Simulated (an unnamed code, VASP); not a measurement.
## One calculation of Tl2Si3, two programs

```xyz
5
Lattice="1.8903 1.0914 9.6184 -1.8903 1.0914 9.6184 0.0000 -2.1828 9.6184" Properties=species:S:1:pos:R:3 pbc="T T T"
Tl    0.0000    0.0000   11.6765
Tl    0.0000    0.0000   17.1786
Si    0.0000    0.0000    0.0000
Si    0.0000    0.0000    5.2422
Si    0.0000    0.0000   23.6129
```

Alike in both runs: functional PBE; k mesh 12 × 12 × 12; occupations gaussian, width 0.1 eV; no spin polarisation.

The unnamed code relaxed the structure, and its values are those at the end. VASP's run is a single point on that final structure, the one shown.

```csv
,VASP,unnamed code
version,VASP 6.6.1,unnamed code
potentials or method,"VASP PAW PBE potentials, release 64 (Tl_d, Si)","scalar-relativistic, plane waves, PAW"
plane-wave cutoff (eV),520,420
valence electrons in the cell,38,38
```

VASP gave:

```
gap on the k mesh at the Fermi level (eV) : none
pressure (GPa)                            : -0.1
rms of the force components (eV/Å)        : 0.006
```

**Question.** What did the unnamed code give for the same quantities?

**Answer.** gap on the k mesh at the Fermi level (eV): none; pressure (GPa): 0.0; rms of the force components (eV/Å): 0.001.

A gap of «none» marks a metal or a gap that the smearing closes.

Spin-orbit coupling is off throughout.

Run times:

- unnamed code: 146 s of wall time on 1 thread of an Arm Neoverse V1, started by `dft run input.yaml --threads 1 --pin off --max-ram 2560MiB --backend cpu --events-out ev --progress --plain --runs-dir out`.

Each time is that of a single run on a host shared with other jobs, which can slow it. The unnamed code's time covers its whole relaxation, of 5 steps. The unnamed code was a development build. These times show the scale of the cost.
